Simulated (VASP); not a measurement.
SiW (CsCl type), 2 atoms in the cell. The structure is cubic, space group Pm-3m (No. 221). Conventional cell: a = 3.013 Å, b = 3.013 Å, c = 3.013 Å, α = 90.00°, β = 90.00°, γ = 90.00°. W (site symmetry m-3m) has 8 Si at 2.61 Å and 6 W at 3.01 Å within 3.4 Å. Within 3.4 Å of Si (site symmetry m-3m) lie 8 W at 2.61 Å and 6 Si at 3.01 Å. 

| Quantity | Value |
| --- | --- |
| Program | VASP 6.6.1 |
| Task | single point |
| Functional | LDA |
| Potentials or basis | VASP PAW LDA potentials, release 64 (W_sv, Si) |
| Cutoff | 500 eV |
| k mesh | 13 × 13 × 13 |
| Occupations | fermi-dirac, width 0.05 eV |
| Spin | no spin polarisation |
| Dipole correction | no |
| Further INCAR settings | ALGO = Normal; EDIFF = 1e-06; NBANDS = 16 |

Potentials or basis: VASP PAW LDA potentials, release 64 (W_sv, Si).

The run is started by

```console
$ cat potpaw_LDA.64/W_sv/POTCAR potpaw_LDA.64/Si/POTCAR > POTCAR
$ mpirun -np 1 vasp_std > vasp.out
```

Hardware: 1 thread of Intel Xeon 8481C, with other jobs on the host.

**Question.** Estimate the wall time of this run.

**Answer.** Wall time 27 s on 1 thread of Intel Xeon 8481C, on a shared host, peak memory 0.15 GiB. Counts: scf iterations 12, k points 84.
